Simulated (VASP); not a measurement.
# Ge3BiH4 (Pm-3m) in VASP: further runs

Ge3BiH4 is run at these levels: PBE; tasks: relaxation of cell and atoms.

All numbers are computed with VASP 6.6.1; they aren't measurements. Logs are shortened: lines on timing, memory, paths and dates and some standing lists are left out, and cuts for length are marked.

**1. The cell of the first run**

It takes space group Pm-3m (No. 221, cubic). Conventional cell: a = 5.220 Å, b = 5.220 Å, c = 5.220 Å, α = 90.00°, β = 90.00°, γ = 90.00°. Within 3.4 Å of Ge (site symmetry 4/mmm) lie 6 H at 2.61 Å. Bi (site symmetry m-3m) has 6 H at 2.61 Å within 3.4 Å. H (site symmetry m-3m) has 6 Ge at 2.61 Å within 3.4 Å. H (site symmetry 4/mmm) has 4 Ge at 2.61 Å and 2 Bi at 2.61 Å within 3.4 Å.

The cell was generated, and may not be a known phase.

**2. Relaxation of cell and atoms, PBE**

Input file INCAR:

```
SYSTEM = Ge3BiH4
PREC = Accurate ; ENCUT = 600
EDIFF = 1E-6 ; ISMEAR = 0
SIGMA = 0.1 ; LREAL = .FALSE.
LASPH = .TRUE. ; NELM = 80
ALGO = Normal ; ISIF = 3
LWAVE = .FALSE. ; LCHARG = .FALSE.
GGA = PE ; IBRION = 2
NSW = 90 ; EDIFFG = -0.04
```

Input file KPOINTS:

```
Automatic mesh
0
G
  4 4 4
  0 0 0
```

Input file POSCAR:

```
Ge3BiH4
1.0
    5.2204279900      0.0000000000      0.0000000000
    0.0000000000      5.2204279900      0.0000000000
    0.0000000000      0.0000000000      5.2204279900
Ge Bi H
3 1 4
Direct
    0.0000000000      0.5000000000      0.5000000000
    0.5000000000      0.0000000000      0.5000000000
    0.5000000000      0.5000000000      0.0000000000
    0.0000000000      0.0000000000      0.0000000000
    0.5000000000      0.5000000000      0.5000000000
    0.5000000000      0.0000000000      0.0000000000
    0.0000000000      0.5000000000      0.0000000000
    0.0000000000      0.0000000000      0.5000000000
```

Potentials or basis: VASP PAW PBE potentials, release 64 (Ge_d, Bi_d, H).

Command:

```bash
$ cat potpaw_PBE.64/Ge_d/POTCAR potpaw_PBE.64/Bi_d/POTCAR potpaw_PBE.64/H/POTCAR > POTCAR
$ mpirun -np 1 vasp_std > vasp.out
```

OUTCAR:

```text
SYSTEM = Ge3BiH4
   PREC = Accurate
   ENCUT = 600
   EDIFF = 1E-6
   ISMEAR = 0
   LREAL = .FALSE.
   LASPH = .TRUE.
   NELM = 80
   ISIF = 3
   GGA = PE
   IBRION = 2
   NSW = 90
   EDIFFG = -0.04

 ion  position               nearest neighbor table
   1  0.000  0.500  0.500-
   2  0.500  0.000  0.500-
   3  0.500  0.500  0.000-
   4  0.000  0.000  0.000-
   5  0.500  0.500  0.500-
   6  0.500  0.000  0.000-
   7  0.000  0.500  0.000-
   8  0.000  0.000  0.500-

  LATTYP: Found a simple cubic cell.
 ALAT       =     5.2204279900

  Lattice vectors:

 A1 = (   5.2204279900,   0.0000000000,   0.0000000000)
 A2 = (   0.0000000000,   5.2204279900,   0.0000000000)
 A3 = (   0.0000000000,   0.0000000000,   5.2204279900)

Analysis of symmetry for initial positions (statically):
=====================================================================
 Subroutine PRICEL returns:
 Original cell was already a primitive cell.

 Routine SETGRP: Setting up the symmetry group for a
 simple cubic supercell.

 Subroutine GETGRP returns: Found 48 space group operations
 (whereof 48 operations were pure point group operations)
 out of a pool of 48 trial point group operations.

The static configuration has the point symmetry O_h .

Analysis of symmetry for dynamics (positions and initial velocities):
=====================================================================
 Subroutine PRICEL returns:
 Original cell was already a primitive cell.

 Routine SETGRP: Setting up the symmetry group for a
 simple cubic supercell.

 Subroutine GETGRP returns: Found 48 space group operations
 (whereof 48 operations were pure point group operations)
 out of a pool of 48 trial point group operations.

The dynamic configuration has the point symmetry O_h .

 Subroutine INISYM returns: Found 48 space group operations
 (whereof 48 operations are pure point group operations),
 and found     1 'primitive' translations

----------------------------------------------------------------------------------------

                                     Primitive cell

  volume of cell :     142.2716

  direct lattice vectors                    reciprocal lattice vectors
     5.220427990  0.000000000  0.000000000     0.191555176  0.000000000  0.000000000
     0.000000000  5.220427990  0.000000000     0.000000000  0.191555176  0.000000000
     0.000000000  0.000000000  5.220427990     0.000000000  0.000000000  0.191555176

  length of vectors
     5.220427990  5.220427990  5.220427990     0.191555176  0.191555176  0.191555176

  position of ions in fractional coordinates (direct lattice)
     0.000000000  0.500000000  0.500000000
     0.500000000  0.000000000  0.500000000
     0.500000000  0.500000000  0.000000000
     0.000000000  0.000000000  0.000000000
     0.500000000  0.500000000  0.500000000
     0.500000000  0.000000000  0.000000000
     0.000000000  0.500000000  0.000000000
     0.000000000  0.000000000  0.500000000

  ion indices of the primitive-cell ions
   primitive index   ion index
                 1           1
                 2           2
                 3           3
                 4           4
                 5           5
                 6           6
                 7           7
                 8           8

----------------------------------------------------------------------------------------

 KPOINTS: Automatic mesh

Automatic generation of k-mesh.
 Grid dimensions read from file:
 generate k-points for:    4    4    4

 Generating k-lattice:

  Cartesian coordinates                     Fractional coordinates (reciprocal lattice)
     0.047888794  0.000000000  0.000000000     0.250000000  0.000000000  0.000000000
     0.000000000  0.047888794  0.000000000     0.000000000  0.250000000  0.000000000
     0.000000000  0.000000000  0.047888794     0.000000000  0.000000000  0.250000000

  Length of vectors
     0.047888794  0.047888794  0.047888794

  Shift w.r.t. Gamma in fractional coordinates (k-lattice)
     0.000000000  0.000000000  0.000000000

 Subroutine IBZKPT returns following result:
 ===========================================

 Found     10 irreducible k-points:

 Following reciprocal coordinates:
            Coordinates               Weight
  0.000000  0.000000  0.000000      1.000000
  0.250000  0.000000  0.000000      6.000000
  0.500000  0.000000  0.000000      3.000000
  0.250000  0.250000  0.000000     12.000000
  0.500000  0.250000  0.000000     12.000000
  0.500000  0.500000  0.000000      3.000000
  0.250000  0.250000  0.250000      8.000000
  0.500000  0.250000  0.250000     12.000000
  0.500000  0.500000  0.250000      6.000000
  0.500000  0.500000  0.500000      1.000000
   k-points           NKPTS =     10   k-points in BZ     NKDIM =     10   number of bands    NBANDS=     36
   number of dos      NEDOS =    301   number of ions     NIONS =      8
   total plane-waves  NPLWV =  74088
   dimension x,y,z NGX =    42 NGY =   42 NGZ =   42
   dimension x,y,z NGXF=    84 NGYF=   84 NGZF=   84
   ions per type =               3   1   4
   NGX,Y,Z   is equivalent  to a cutoff of  13.38, 13.38, 13.38 a.u.
   NGXF,Y,Z  is equivalent  to a cutoff of  26.75, 26.75, 26.75 a.u.
 SYSTEM =  Ge3BiH4
   PREC   = accura    normal or accurate (medium, high low for compatibility)
   ISTART =      0    job   : 0-new  1-cont  2-samecut
   ICHARG =      2    charge: 1-file 2-atom 10-const
   ISPIN  =      1    spin polarized calculation?
   LNONCOLLINEAR =      F non collinear calculations
   LSORBIT =      F    spin-orbit coupling
   LASPH  =      T    aspherical Exc in radial PAW
   ENCUT  =  600.0 eV  44.10 Ry    6.64 a.u.  10.43 10.43 10.43*2*pi/ulx,y,z
   NELM   =     80;   NELMIN=  2; NELMDL= -5     # of ELM steps
   EDIFF  = 0.1E-05   stopping-criterion for ELM
   LREAL  =      F    real-space projection
   EDIFFG = -.4E-01   stopping-criterion for IOM
   NSW    =     90    number of steps for IOM
   IBRION =      2    ionic relax: 0-MD 1-quasi-New 2-CG
   NFREE  =      1    steps in history (QN), initial steepest desc. (CG)
   ISIF   =      3    stress and relaxation
   ISYM   =      2    0-nonsym 1-usesym 2-fastsym
   POTIM  = 0.5000    time-step for ionic-motion
   TEBEG  =    0.0;   TEEND  =   0.0 temperature during run
   PSTRESS=    0.0 pullay stress
   NELECT =      61.0000    total number of electrons
   NUPDOWN=      -1.0000    fix difference up-down
   EMIN   =  10.00;   EMAX   =-10.00  energy-range for DOS
   EFERMI =   0.00;   METHOD = LEGACY
   ISMEAR =     0;   SIGMA  =   0.10  broadening in eV -4-tet -1-fermi 0-gaus
   EFERMI_NEDOS =   21; number of points for ismear=-14 and -15
   IALGO  =     38    algorithm
   IMIX   =      4    mixing-type and parameters
     AMIX     =   0.40;   BMIX     =  1.00
     AMIX_MAG =   1.60;   BMIX_MAG =  1.00
  volume/ion in A,a.u.               =      17.78       120.01
  Fermi-wavevector in a.u.,A,eV,Ry     =   1.234465  2.332800 20.733959  1.523903
  Thomas-Fermi vector in A             =   2.369154
   LORBIT       =      0    0 simple, 1 ext, 2 COOP (PROOUT), +10 PAW based schemes
   GGA     = PE    functional components
   LHFCALC =     F    Hartree Fock is set to
   AEXX    =    0.0000 exact exchange contribution
   IVDW    =     0    specifies the selected vdW correction
   LEPSILON=     F    determine dielectric tensor
   LRPA    =     F    only Hartree local field effects (RPA)
 conjugate gradient relaxation of ions
 non-spin polarized calculation
 Gauss-broadening in eV      SIGMA  =   0.10
  energy-cutoff  :      600.00
  volume of cell :      142.27
 maximum number of plane-waves:      4780
 NGX is ok and might be reduce to    42

--------------------------------------- Ionic step        1  -------------------------------------------

 number of electron      60.9999969 magnetization

 Free energy of the ion-electron system (eV)
  ---------------------------------------------------
  ext. energy  EPLUGINS =         0.00000000
  ---------------------------------------------------
  free energy    TOTEN  =       -23.77561534 eV

  energy without entropy =      -23.74280115  energy(sigma->0) =      -23.75920825

 E-fermi :   3.5199     XC(G=0):  -9.3738

 val. band max:        3.4781787211   @ k =   0.5000   0.2500   0.2500
 cond. band min:       3.5219147945   @ k =   0.2500   0.2500   0.0000
 fundamental gap:      0.0437360734
 Fermi energy:         3.5199098789

 k-point     1 :       0.0000    0.0000    0.0000
  band No.  band energies     occupation
      1     -21.6648      2.00000
      2     -21.6648      2.00000
      3     -21.6648      2.00000
      4     -21.6607      2.00000
      5     -21.6607      2.00000
      6     -21.6595      2.00000
[... 882 lines left out ...]
 POSITION                                       TOTAL-FORCE (eV/Angst)
 -----------------------------------------------------------------------------------
      0.00000      2.39409      2.39409         0.000000      0.000000      0.000000
      2.39409      0.00000      2.39409         0.000000     -0.000000      0.000000
      2.39409      2.39409      0.00000        -0.000000      0.000000      0.000000
      0.00000      0.00000      0.00000        -0.000000      0.000000      0.000000
      2.39409      2.39409      2.39409        -0.000000      0.000000      0.000000
      2.39409      0.00000      0.00000        -0.000000      0.000000      0.000000
      0.00000      2.39409      0.00000        -0.000000      0.000000      0.000000
      0.00000      0.00000      2.39409        -0.000000      0.000000      0.000000
 -----------------------------------------------------------------------------------
    total drift:                                0.000000     -0.000000     -0.000000

  FREE ENERGIE OF THE ION-ELECTRON SYSTEM (eV)
  ---------------------------------------------------
  free  energy   TOTEN  =       -25.1619466733 eV

  energy  without entropy=      -25.1347747546  energy(sigma->0) =      -25.14836071

--------------------------------------- Ionic step        4  -------------------------------------------

 number of electron      60.9999983 magnetization

 Free energy of the ion-electron system (eV)
  ---------------------------------------------------
  ext. energy  EPLUGINS =         0.00000000
  ---------------------------------------------------
  free energy    TOTEN  =       -25.18151616 eV

  energy without entropy =      -25.15712529  energy(sigma->0) =      -25.16932073

 E-fermi :   6.1341     XC(G=0): -10.6999

 val. band max:        6.1330954652   @ k =   0.2500   0.2500   0.0000
 cond. band min:       6.2712848246   @ k =   0.5000   0.2500   0.2500
 fundamental gap:      0.1381893594
 Fermi energy:         6.1340721289

 k-point     1 :       0.0000    0.0000    0.0000
  band No.  band energies     occupation
      1     -18.7578      2.00000
      2     -18.7578      2.00000
      3     -18.7578      2.00000
      4     -18.7523      2.00000
      5     -18.7523      2.00000
      6     -18.7519      2.00000
[... 401 lines left out ...]
 POSITION                                       TOTAL-FORCE (eV/Angst)
 -----------------------------------------------------------------------------------
      0.00000      2.36326      2.36326         0.000000      0.000000      0.000000
      2.36326      0.00000      2.36326         0.000000     -0.000000      0.000000
      2.36326      2.36326      0.00000        -0.000000      0.000000      0.000000
      0.00000      0.00000      0.00000        -0.000000      0.000000      0.000000
      2.36326      2.36326      2.36326        -0.000000      0.000000      0.000000
      2.36326      0.00000      0.00000        -0.000000      0.000000      0.000000
      0.00000      2.36326      0.00000        -0.000000      0.000000      0.000000
      0.00000      0.00000      2.36326        -0.000000      0.000000      0.000000
 -----------------------------------------------------------------------------------
    total drift:                                0.000000     -0.000000     -0.000000

  FREE ENERGIE OF THE ION-ELECTRON SYSTEM (eV)
  ---------------------------------------------------
  free  energy   TOTEN  =       -25.1815161615 eV

  energy  without entropy=      -25.1571252896  energy(sigma->0) =      -25.16932073

 reached required accuracy - stopping structural energy minimisation
```

Run time: 1.8 min. Hardware: 1 thread of AMD EPYC 9R45 (Zen 5), shared host; peak memory 0.27 GiB.

What came out:

* Free energy: -25.1815 eV
* Relaxed volume: 13.20 Å³/atom
* Relaxed cell: a = 4.727 Å, b = 4.727 Å, c = 4.727 Å, α = 90.00°, β = 90.00°, γ = 90.00°
* Space group after relaxing (to 0.1 Å): Pm-3m (No. 221)
* Energy gained by relaxing: 175.7 meV/atom
* Ionic steps: 4
* Pressure after relaxing: 0.4 GPa
* Band gap on the k mesh: zero (an odd number of electrons rules out a gap without spin polarisation)

The path:
```csv
step,energy change (eV),largest force (eV/Å),pressure (GPa),volume (Å³)
1,0.0000,0.0000,-9.34,142.27
2,-1.0537,0.0000,-6.46,121.98
3,-1.3863,0.0000,-1.90,109.78
4,-1.4059,0.0000,0.43,105.59
```

Final structure:
```cif
data_structure
_symmetry_space_group_name_H-M 'P 1'
_symmetry_Int_Tables_number 1
_cell_length_a 4.7265
_cell_length_b 4.7265
_cell_length_c 4.7265
_cell_angle_alpha 90.000
_cell_angle_beta 90.000
_cell_angle_gamma 90.000
_cell_volume 105.59
loop_
_atom_site_label
_atom_site_type_symbol
_atom_site_fract_x
_atom_site_fract_y
_atom_site_fract_z
_atom_site_occupancy
Ge1 Ge 0.00000 0.50000 0.50000 1
Ge2 Ge 0.50000 0.00000 0.50000 1
Ge3 Ge 0.50000 0.50000 0.00000 1
Bi1 Bi 0.00000 0.00000 0.00000 1
H1 H 0.50000 0.50000 0.50000 1
H2 H 0.50000 0.00000 0.00000 1
H3 H 0.00000 0.50000 0.00000 1
H4 H 0.00000 0.00000 0.50000 1
```

Levels at points of the mesh, in eV from the Fermi level:
| k point | band 27 | band 28 | band 29 | band 30 | band 31 | band 32 | band 33 | band 34 | band 35 | band 36 |
| --- | --- | --- | --- | --- | --- | --- | --- | --- | --- | --- |
| (0.00, 0.00, 0.00) | -4.19 | -1.84 | -1.76 | -1.76 | 0.91 | 0.91 | 0.91 | 0.99 | 0.99 | 0.99 |
| (0.50, 0.00, 0.00) | -2.74 | -2.74 | -2.14 | -2.14 | -0.75 | -0.52 | 2.50 | 2.50 | 2.68 | 2.68 |
| (0.50, 0.50, 0.00) | -4.13 | -3.66 | -1.26 | -0.61 | -0.61 | -0.49 | 3.75 | 3.75 | 3.85 | 3.99 |
| (0.50, 0.50, 0.50) | -7.33 | -6.63 | 4.02 | 4.02 | 4.02 | 4.06 | 4.06 | 4.06 | 4.33 | 4.33 |

Caveat: the volume moved by over 15 % at a fixed basis, so the end points are rough; spin-orbit coupling is left out, which moves the levels of the heavy elements; an odd number of electrons without spin polarisation forces a metal; a magnetic or distorted state may lie lower.

**3. Relaxation of cell and atoms, PBE**

This run uses another cell than the first one, of 13.31 Å³/atom.

Edit INCAR of step 2 so:

```diff
@@ -8,2 +8,2 @@
 GGA = PE ; IBRION = 2
-NSW = 90 ; EDIFFG = -0.04
+NSW = 100 ; EDIFFG = -0.01
```

Input file KPOINTS:

```
Automatic mesh
0
G
  8 8 8
  0 0 0
```

Edit POSCAR of step 2 so:

```diff
@@ -2,5 +2,5 @@
 1.0
-    5.2204279900      0.0000000000      0.0000000000
-    0.0000000000      5.2204279900      0.0000000000
-    0.0000000000      0.0000000000      5.2204279900
+    4.7393189472      0.0000000000      0.0000000000
+    0.0000000000      4.7393189472      0.0000000000
+    0.0000000000      0.0000000000      4.7393189472
 Ge Bi H
```

Potentials or basis: VASP PAW PBE potentials, release 64 (Ge_d, Bi_d, H).

Command:

```bash
$ cat potpaw_PBE.64/Ge_d/POTCAR potpaw_PBE.64/Bi_d/POTCAR potpaw_PBE.64/H/POTCAR > POTCAR
$ mpirun -np 1 vasp_std > vasp.out
```

Run time: 3 min. Hardware: 1 thread of AMD EPYC 9R45 (Zen 5), shared host; peak memory 0.32 GiB.

Results (log left out):

* Free energy: -25.3946 eV
* Relaxed volume: 13.24 Å³/atom
* Relaxed cell: a = 4.732 Å, b = 4.732 Å, c = 4.732 Å, α = 90.00°, β = 90.00°, γ = 90.00°
* Space group after relaxing (to 0.1 Å): Pm-3m (No. 221)
* Energy gained by relaxing: 0.1 meV/atom
* Ionic steps: 4
* Pressure after relaxing: -0.1 GPa
* Band gap on the k mesh: zero (an odd number of electrons rules out a gap without spin polarisation)

Step by step:
| step | energy change (eV) | largest force (eV/Å) | pressure (GPa) | volume (Å³) |
| --- | --- | --- | --- | --- |
| 1 | 0.0000 | 0.0000 | -0.45 | 106.45 |
| 2 | -0.0008 | 0.0000 | 0.24 | 105.88 |
| 3 | -0.0007 | 0.0000 | -0.17 | 105.99 |
| 4 | -0.0008 | 0.0000 | -0.08 | 105.94 |

Final structure:
```
CELL_PARAMETERS angstrom
4.73175 0.00000 0.00000
0.00000 4.73175 0.00000
0.00000 0.00000 4.73175
ATOMIC_POSITIONS crystal
Ge 0.00000 0.50000 0.50000
Ge 0.50000 0.00000 0.50000
Ge 0.50000 0.50000 0.00000
Bi 0.00000 0.00000 0.00000
H 0.50000 0.50000 0.50000
H 0.50000 0.00000 0.00000
H 0.00000 0.50000 0.00000
H 0.00000 0.00000 0.50000
```

Levels at points of the mesh, in eV from the Fermi level:
| k point | band 29 | band 30 | band 31 | band 32 | band 33 | band 34 |
| --- | --- | --- | --- | --- | --- | --- |
| (0.00, 0.00, 0.00) | -1.97 | -1.97 | 0.72 | 0.72 | 0.72 | 0.79 |
| (0.50, 0.00, 0.00) | -2.33 | -2.33 | -0.96 | -0.75 | 2.31 | 2.31 |
| (0.50, 0.50, 0.00) | -1.44 | -0.79 | -0.79 | -0.69 | 3.54 | 3.54 |
| (0.50, 0.50, 0.50) | 3.82 | 3.82 | 3.82 | 3.85 | 3.85 | 3.85 |

Caveat: spin-orbit coupling is left out, which moves the levels of the heavy elements; an odd number of electrons without spin polarisation forces a metal; a magnetic or distorted state may lie lower.

The gap in the log of VASP goes by the Fermi energy; the results here count the filled bands.